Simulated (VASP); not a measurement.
Input of a VASP 6.6.1 run:

File INCAR:

```
ALGO     = Normal         # electronic algorithm
DIPOL    = 0.5 0.5 0.519
EDIFF    = 1E-6           # SCF threshold, eV
ENCUT    = 520            # plane-wave cutoff, eV
GGA_COMPAT= False        
IDIPOL   = 3            
ISIF     = 2              # what is computed and relaxed
ISMEAR   = 0              # smearing method
LASPH    = True           # aspherical terms in the spheres
LCHARG   = True           # write CHGCAR
LDIPOL   = True         
LELF     = True           # ELF
LREAL    = False          # projectors in reciprocal space
LVACPOTAV= True         
LVHAR    = True         
LWAVE    = False          # write WAVECAR
NBANDS   = 43             # bands
NELM     = 120            # most SCF steps
NELMDL   = -8           
PREC     = Accurate       # precision mode
SIGMA    = 0.04           # smearing width, eV
```

The input KPOINTS:

```
k-points
0
Gamma
  12 12 1
```

The input POSCAR:

```
Zr2MoCS2O2
1.0
    3.1901241314      0.0000000000      0.0000000000
   -1.5950620657      2.7627285390      0.0000000000
    0.0000000000      0.0000000000     25.7200000000
S Mo O Zr C
2 1 2 2 1
Direct
    0.6666666667      0.3333333333      0.2984053116
    0.6666666667      0.3333333333      0.4173016248
    0.3333333333      0.6666666667      0.3578671708
    0.0000000000      0.0000000000      0.5250122244
    0.3333333333      0.6666666667      0.7062082704
    0.3333333333      0.6666666667      0.5614865807
    0.0000000000      0.0000000000      0.6697415246
    0.6666666667      0.3333333333      0.6156102630
```

Potentials or basis: VASP PAW LDA potentials, release 64 (S, Mo_sv, O, Zr_sv, C).

Command:

```sh
$ cat potpaw_LDA.64/S/POTCAR potpaw_LDA.64/Mo_sv/POTCAR potpaw_LDA.64/O/POTCAR potpaw_LDA.64/Zr_sv/POTCAR potpaw_LDA.64/C/POTCAR > POTCAR
$ mpirun -np 1 vasp_std > vasp.out
```

Question: Estimate the largest force.

Answer: 0.072 eV/Å.

Question: Estimate the band gap on the k mesh.

Answer: 0.66 eV (least direct gap 1.49 eV).

Forces in eV/Å, atoms in the order of the input:
```
S    0.000  0.000 -0.016
S    0.000  0.000  0.007
Mo   0.000  0.000  0.007
O    0.000  0.000 -0.017
O    0.000  0.000  0.072
Zr   0.000  0.000 -0.031
Zr   0.000  0.000 -0.056
C    0.000  0.000  0.035
```

The LDA single point behind this (8 atoms in its input) took 9.8 min of wall time on one MPI rank of Intel Xeon 8481C. The host was shared with other jobs.
